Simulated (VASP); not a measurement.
# Cr: single point with RPBE

Crystal: Cr.

```
Cr
1.0
     2.61654    0.00000    0.00000
    -1.30827    2.26599    0.00000
     0.00000    0.00000    9.19508
Cr
4
Direct
  0.00000 0.00000 0.00000
  0.00000 0.00000 0.50000
  0.33333 0.66667 0.25000
  0.66667 0.33333 0.75000
```

This isn't the form of Cr at room conditions, which is bcc.

- Program: VASP 6.6.1
- Task: single point
- Functional: RPBE
- Potentials or basis: VASP PAW PBE potentials, release 64 (Cr_pv)
- Cutoff: 520 eV
- k mesh: 19 × 19 × 5
- Occupations: fermi-dirac, width 0.1 eV
- Spin: no spin polarisation

```json
{
  "Pressure": "-19.8 GPa",
  "Band gap on the k mesh": "zero (bands 24 and 25 overlap by 1.06 eV)"
}
```

Stress tensor (GPa, compression positive):
```
-20.44   0.00   0.00
  0.00 -20.44   0.00
  0.00   0.00 -18.64
```

Levels at points of the mesh, in eV from the Fermi level:
```
           k point  band 22  band 23  band 24  band 25  band 26  band 27
(0.00, 0.00, 0.00)    -0.28    -0.28    -0.19    -0.13    -0.13    -0.05
```

It took 87 s on 1 thread of Intel(R) Xeon(R) 6975P-C (Granite Rapids) (shared host), peak memory 0.27 GiB.

Caveat: the cell stands under tension; the PAW data sets were made with another functional, which shifts forces and pressure a little; the run has no spin polarisation. Spin polarisation is off, so any magnetic state and its effect on volume and gap are missing.
